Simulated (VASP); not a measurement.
Wanted: the native input for a VASP 6.6.1 run.

```yaml
Task: single point
Functional: LDA
Potentials_or_basis: VASP PAW LDA potentials, release 64 (Hf_pv, W_sv, C)
Cutoff: 600 eV
k_mesh: 13 × 13 × 13
Occupations: fermi-dirac, width 0.1 eV
Spin: no spin polarisation
Dipole_correction: no
Further_INCAR_settings: ALGO = Normal; EDIFF = 1e-06; NBANDS = 24
```

The structure of HfWC2 lies in POSCAR:

```
HfWC2
1.0
    1.5880790000      0.9168780000      5.2130720000
   -1.5880790000      0.9168780000      5.2130720000
    0.0000000000     -1.8337560000      5.2130720000
Hf W C
1 1 2
Direct
    0.0000000000      0.0000000000      0.0000000000
    0.5000000000      0.5000000000      0.5000000000
    0.2457520000      0.2457520000      0.2457520000
    0.7542480000      0.7542480000      0.7542480000
```

These files were run (other wordings do the same):

INCAR

```
SYSTEM = HfWC2
PREC = Accurate
ENCUT = 600
EDIFF = 1E-6
ISMEAR = -1
SIGMA = 0.1
LREAL = .FALSE.
LASPH = .TRUE.
NELM = 120
ALGO = Normal
ISIF = 2
LWAVE = .FALSE.
LCHARG = .FALSE.
GGA = CA
NBANDS = 24
GGA_COMPAT = .FALSE.
```

KPOINTS

```
Automatic mesh
0
G
  13 13 13
  0 0 0
```

Potentials or basis: VASP PAW LDA potentials, release 64 (Hf_pv, W_sv, C).

The run is started by

```sh
$ cat potpaw_LDA.64/Hf_pv/POTCAR potpaw_LDA.64/W_sv/POTCAR potpaw_LDA.64/C/POTCAR > POTCAR
$ mpirun -np 1 vasp_std > vasp.out
```

It gave:

- Pressure: -13.5 GPa
- Largest force: 0.012 eV/Å
- Band gap on the k mesh: zero (bands 16 and 17 overlap by 1.53 eV)

Caveat: the cell stands under tension; spin-orbit coupling is left out, which moves the levels of the heavy elements.

Wall time 9.9 min on 1 thread of Oxide Virtual Turin-like Processor (shared host), peak memory 0.49 GiB.
